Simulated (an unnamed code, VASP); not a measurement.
**Two plane-wave programs on SnS**

```
Sn S
1.0
    11.39202    0.00000    0.00000
     0.00000    3.95686    0.00000
     0.00000    0.00000    4.53281
Sn S
4 4
Cartesian
  7.0870 0.9892 1.6254
  4.3050 2.9676 2.9074
  10.0010 2.9676 3.8919
  1.3910 0.9892 0.6410
  3.9720 0.9892 0.1012
  7.4200 2.9676 4.4317
  1.7240 2.9676 2.3676
  9.6680 0.9892 2.1652
```

Alike in both runs: functional LDA; k mesh 4 × 8 × 6; occupations gaussian, width 0.02 eV; no spin polarisation.

The unnamed code relaxed the structure, and its values are those at the end. VASP's run is a single point on that final structure, the one shown.

|  | VASP | unnamed code |
| --- | --- | --- |
| version | VASP 6.6.1 | unnamed code |
| potentials or method | VASP PAW LDA potentials, release 64 (Sn_d, S) | scalar-relativistic, plane waves, PAW |
| plane-wave cutoff (eV) | 500 | 420 |
| valence electrons in the cell | 80 | 80 |

VASP gave:

```
gap on the k mesh at the Fermi level (eV) : 0.99
least direct gap on the mesh (eV)         : 1.34
pressure (GPa)                            : -3.1
rms of the force components (eV/Å)        : 0.011
```

**Question.** Which values does the unnamed code return?

**Answer.** gap on the k mesh at the Fermi level (eV): 1.00; least direct gap on the mesh (eV): 1.35; pressure (GPa): -3.1; rms of the force components (eV/Å): 0.001.

The unnamed code warns that its potentials were made for another functional, while VASP's fit it. LDA's correlation is that of Perdew and Zunger in VASP and of Perdew and Wang (1992) in the unnamed code. The unnamed code's warnings: stress scf threshold loose.

Time and hardware:

- unnamed code: 25 s of wall time on 4 threads of an Intel Xeon 6975P-C (Granite Rapids), started by `dft run input.yaml --threads 4 --pin off --max-ram 12288MiB --backend cpu --events-out ev --progress --plain --runs-dir out`.

Each time is that of a single run on a shared host, so it is rough. The unnamed code's time covers its whole relaxation, of 7 steps. The unnamed code was a development build. These times show the scale of the cost.
